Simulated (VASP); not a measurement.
# BaS (P-6m2) in VASP: elastic constants with PBE

Aim: the elastic constants of BaS with PBE.

Program: VASP 6.6.1. These are calculated values, not measurements. Logs are shortened: lines on timing, memory, paths and dates and some standing lists are left out, and cuts for length are marked.

**1. The cell of the first run**

The structure is hexagonal, space group P-6m2 (No. 187). Conventional cell: a = 4.366 Å, b = 4.366 Å, c = 3.978 Å, α = 90.00°, β = 90.00°, γ = 120.00°. Ba (site symmetry -6m2) has 6 S at 3.21 Å and 8 Ba at 3.98 to 4.37 Å within 4.4 Å. S (site symmetry -6m2) has 6 Ba at 3.21 Å and 8 S at 3.98 to 4.37 Å within 4.4 Å.

**2. Elastic constants, PBE**

INCAR

```
SYSTEM = BaS
PREC = Accurate
ENCUT = 600
EDIFF = 1E-8
ISMEAR = 0
SIGMA = 0.01
LREAL = .FALSE.
LASPH = .TRUE.
NELM = 100
ALGO = Normal
ISIF = 3
LWAVE = .FALSE.
LCHARG = .FALSE.
GGA = PE
NBANDS = 15
IBRION = 6
NFREE = 2
POTIM = 0.015
NSW = 1
```

KPOINTS

```
regular mesh
0
G
  6 6 8
  0 0 0
```

POSCAR

```
BaS
1.0
    4.3657349495      0.0000000000      0.0000000000
   -2.1828674748      3.7808373724      0.0000000000
    0.0000000000      0.0000000000      3.9780918227
Ba S
1 1
Direct
    0.0000000000      0.0000000000      0.5000000000
    0.6666666667      0.3333333333      0.0000000000
```

Potentials or basis: VASP PAW PBE potentials, release 64 (Ba_sv, S).

On the command line:

```console
cat potpaw_PBE.64/Ba_sv/POTCAR potpaw_PBE.64/S/POTCAR > POTCAR
mpirun -np 1 vasp_std > vasp.out
```

OUTCAR:

```text
SYSTEM = BaS
   PREC = Accurate
   ENCUT = 600
   EDIFF = 1E-8
   ISMEAR = 0
   LREAL = .FALSE.
   LASPH = .TRUE.
   NELM = 100
   ISIF = 3
   GGA = PE
   IBRION = 6
   NFREE = 2
   POTIM = 0.015
   NSW = 1

 ion  position               nearest neighbor table
   1  0.000  0.000  0.500-   2 3.21   2 3.21   2 3.21   2 3.21   2 3.21   2 3.21
   2  0.667  0.333  0.000-   1 3.21   1 3.21   1 3.21   1 3.21   1 3.21   1 3.21

  LATTYP: Found a hexagonal cell.
 ALAT       =     4.3657349495
 C/A-ratio  =     0.9112078192

  Lattice vectors:

 A1 = (   4.3657349495,   0.0000000000,   0.0000000000)
 A2 = (  -2.1828674748,   3.7808373724,   0.0000000000)
 A3 = (   0.0000000000,   0.0000000000,   3.9780918227)

Analysis of symmetry for initial positions (statically):
=====================================================================
 Subroutine PRICEL returns:
 Original cell was already a primitive cell.

 Routine SETGRP: Setting up the symmetry group for a
 hexagonal supercell.

 Subroutine GETGRP returns: Found 12 space group operations
 (whereof 12 operations were pure point group operations)
 out of a pool of 24 trial point group operations.

The static configuration has the point symmetry D_3h.

Analysis of symmetry for dynamics (positions and initial velocities):
=====================================================================
 Subroutine PRICEL returns:
 Original cell was already a primitive cell.

 Routine SETGRP: Setting up the symmetry group for a
 hexagonal supercell.

 Subroutine GETGRP returns: Found 12 space group operations
 (whereof 12 operations were pure point group operations)
 out of a pool of 24 trial point group operations.

The dynamic configuration has the point symmetry D_3h.

 Subroutine INISYM returns: Found 12 space group operations
[... 766 lines left out ...]
      5      -8.1792      2.00000
      6       0.1054      2.00000
      7       0.8142      2.00000
      8       0.8142      2.00000
      9       5.0189      0.00000
     10       6.6164      0.00000
     11       7.2055      0.00000
     12       8.4380      0.00000
     13       8.7011      0.00000
     14      10.0435      0.00000
     15      11.4557      0.00000

 [... further k-points ...]

------------------------ aborting loop because EDIFF is reached ----------------------------------------

  FORCE on cell =-STRESS in cart. coord.  units (eV):
  Direction    XX          YY          ZZ          XY          YZ          ZX
  --------------------------------------------------------------------------------------
  -------------------------------------------------------------------------------------
  Total        0.2384651      0.2384651      0.2987005     -0.0000000      0.0000000      0.0000000
  in kB        5.8185563      5.8185563      7.2883009     -0.0000000      0.0000000      0.0000000
  external PRESSURE =       6.3084712 kB  Pullay stress =       0.0000000 kB
[... 17 lines left out ...]
  FREE ENERGIE OF THE ION-ELECTRON SYSTEM (eV)
  ---------------------------------------------------
  free  energy   TOTEN  =        -9.9142214933 eV

  energy  without entropy=       -9.9142214933  energy(sigma->0) =       -9.91422149

 INTERNAL STRAIN TENSORS FROM STRAINED CELLS
 ============================================

 INTERNAL STRAIN TENSOR FOR ION    1 for displacements in x,y,z  (eV/Angst):
          X           Y           Z          XY          YZ          ZX
  --------------------------------------------------------------------------------
  x    -0.00000     0.00000     0.00000     1.87085     0.00000    -0.00000
  y     1.87479    -1.87603    -0.00000     0.00001    -0.00036     0.00029
  z     0.00000     0.00000     0.00000     0.00000     0.00131     0.00000

 INTERNAL STRAIN TENSORS FROM DISPLACED ATOMS
 ============================================

 INTERNAL STRAIN TENSOR FOR ION    1 for displacements in x,y,z  (eV/Angst):
          X           Y           Z          XY          YZ          ZX
  --------------------------------------------------------------------------------
  x    -0.00000     0.00000     0.00000     1.87627     0.00000     0.00000
  y     1.87627    -1.87627     0.00000     0.00000     0.00000     0.00000
  z     0.00000     0.00000     0.00000     0.00000     0.00000     0.00000

 INTERNAL STRAIN TENSOR FOR ION    2 for displacements in x,y,z  (eV/Angst):
          X           Y           Z          XY          YZ          ZX
  --------------------------------------------------------------------------------
  x     0.00000    -0.00000     0.00000    -1.86364     0.00000     0.00000
  y    -1.86364     1.86364     0.00000    -0.00000     0.00000     0.00000
  z     0.00000     0.00000     0.00000     0.00000     0.00000     0.00000

 Eigenvectors and eigenvalues of the dynamical matrix
 ----------------------------------------------------

   1 f  =    4.742289 THz    29.796679 2PiTHz  158.185727 cm-1    19.612522 meV
             X         Y         Z           dx          dy          dz
      0.000000  0.000000  1.989046    -0.406811    0.154006   -0.000000
      2.182867  1.260279  0.000000     0.842114   -0.318797    0.000000
[... 21 lines left out ...]
   6 f/i=    0.001346 THz     0.008455 2PiTHz    0.044885 cm-1     0.005565 meV
             X         Y         Z           dx          dy          dz
      0.000000  0.000000  1.989046     0.000000   -0.000000   -0.900255
      2.182867  1.260279  0.000000    -0.000000    0.000000   -0.435363

--------------------------------------------------------------------------------------------------------

 ELASTIC MODULI CONTR FROM IONIC RELAXATION (kBar)
 Direction    XX          YY          ZZ          XY          YZ          ZX
 --------------------------------------------------------------------------------
 XX         -35.6738     35.6738      0.0000      0.0000      0.0000      0.0000
 YY          35.6738    -35.6738     -0.0000      0.0000     -0.0000      0.0000
 ZZ           0.0000     -0.0000     -0.0000      0.0000     -0.0000      0.0000
 XY           0.0000      0.0000      0.0000    -35.6738     -0.0000      0.0000
 YZ           0.0000     -0.0000     -0.0000     -0.0000     -0.0000      0.0000
 ZX           0.0000      0.0000      0.0000      0.0000      0.0000      0.0000
 --------------------------------------------------------------------------------

 TOTAL ELASTIC MODULI (kBar)
 Direction    XX          YY          ZZ          XY          YZ          ZX
 --------------------------------------------------------------------------------
 XX         637.8342    332.0391    173.6461     -0.0000      0.0000      0.0000
 YY         332.0391    637.8342    173.6461     -0.0000     -0.0000      0.0000
 ZZ         173.6461    173.6461   1085.6827     -0.0000     -0.0000      0.0000
 XY          -0.0000     -0.0000     -0.0000    152.8976     -0.0000      0.0000
 YZ          -0.0000     -0.0000     -0.0000      0.0000    147.6982     -0.0000
 ZX          -0.0000      0.0000      0.0000      0.0000     -0.0000    147.6982
 --------------------------------------------------------------------------------
```

OSZICAR:

```text
N       E                     dE             d eps       ncg     rms          rms(c)
DAV:   1     0.931705015721E+02    0.93171E+02   -0.73504E+03  1050   0.102E+03
DAV:   2    -0.464331429291E+01   -0.97814E+02   -0.90067E+02  1465   0.184E+02
DAV:   3    -0.103368371006E+02   -0.56935E+01   -0.56544E+01  1553   0.480E+01
[... 264 lines left out ...]
DAV:   5    -0.991422096357E+01   -0.14048E-05   -0.39859E-05  1418   0.341E-02    0.133E-02
DAV:   6    -0.991422133707E+01   -0.37350E-06   -0.70387E-06  1593   0.166E-02    0.598E-03
DAV:   7    -0.991422142738E+01   -0.90315E-07   -0.10209E-06  1600   0.586E-03    0.181E-03
DAV:   8    -0.991422149049E+01   -0.63108E-07   -0.82907E-08  1586   0.208E-03    0.627E-04
DAV:   9    -0.991422149330E+01   -0.28122E-08   -0.66698E-09  1430   0.560E-04
  21 F= -.99142215E+01 E0= -.99142215E+01  d E =-.270771E-52
```

Run time: 36 min. Hardware: 1 thread of Oxide Virtual Turin-like, shared host; peak memory 0.36 GiB.

Results:

```
Voigt bulk modulus                                      : 42 GPa
Highest phonon frequency at Γ, LO-TO splitting left out : 158 cm⁻¹
```

Phonon frequencies in cm⁻¹ (negative: imaginary):
| q point | frequencies |
| --- | --- |
| (0.000, 0.000, 0.000) | 0 0 0 146 158 158 |

Elastic tensor in Voigt notation (GPa, in the Cartesian axes of the cell as first typed):
```
 64  34  18   0   0   0
 34  64  18   0   0   0
 18  18 109   0   0   0
  0   0   0  15   0   0
  0   0   0   0  15   0
  0   0   0   0   0  15
```

Clamped-ion elastic tensor (GPa):
```
 68  30  18   0   0   0
 30  68  18   0   0   0
 18  18 109   0   0   0
  0   0   0  15   0   0
  0   0   0   0  15   0
  0   0   0   0   0  19
```

Note on the elastic constants: the cell is under a pressure of 0.63 GPa, the mean of the first three numbers on the first "in kB" line of OUTCAR. That line isn't among those quoted here. By convention, VASP's IBRION = 6 tables give the curvature of the energy in logarithmic strain, while the moduli and stability follow from the slopes of stress against strain. In a stressed cell the two differ by the pressure in the nine constants of the upper-left block (C11, C12, …, C33). So 0.63 GPa was added to those nine, and the others, such as C44, are unchanged. The table in the OUTCAR excerpt is as VASP printed it.

Caveat: spin-orbit coupling is left out, which moves the levels of the heavy elements.
